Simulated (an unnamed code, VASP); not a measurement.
One calculation of SnSe2, two programs

```
Sn Se
1.0
     3.75949    0.00000    0.00000
    -1.87975    3.25582    0.00000
     0.00000    0.00000    6.05307
Sn Se
1 2
Direct
  0.00000 0.00000 0.00000
  0.33333 0.66667 0.26707
  0.66667 0.33333 0.73293
```

Change from the starting cell: volume scaled by 0.96, ions relaxed.

Alike in both runs: functional PBE; k mesh 13 × 13 × 7; occupations fermi-dirac, width 0.02 eV; no spin polarisation.

The unnamed code relaxed the structure, and its values are those at the end. VASP's run is a single point on that final structure, the one shown.

```csv
,VASP,unnamed code
version,VASP 6.6.1,unnamed code
potentials or method,"VASP PAW PBE potentials, release 64 (Sn_d, Se)","plane-wave PAW, scalar-relativistic"
plane-wave cutoff (eV),520,420
valence electrons in the cell,26,46
```

VASP gave:

| Item | Value |
| --- | --- |
| pressure (GPa) | 4.7 |
| rms of the force components (eV/Å) | 0.007 |

Estimate the unnamed code's values.

pressure (GPa): 4.6; rms of the force components (eV/Å): 0.001.

VASP's potentials hold 26 valence electrons a cell and the unnamed code's 46, so a difference there can come from the potentials and not from the codes. The unnamed code's warnings: stress scf threshold loose.

Cost of the runs:

|  | unnamed code | VASP |
| --- | --- | --- |
| wall time | 45 s | not given |
| run on | 1 thread | 1 core |
| processor | Arm Neoverse V2 | Intel Xeon Platinum 8259CL (Skylake/Cascade Lake) |
| launch command | `dft run input.yaml --threads 1 --pin off --max-ram 3072MiB --backend cpu --events-out ev --progress --plain --runs-dir out` | `mpirun -np 1 vasp_std > vasp.out` |

Each time is that of a single run on a shared host, so it is rough. The unnamed code's time covers its whole relaxation, of 4 steps. The unnamed code was a development build.
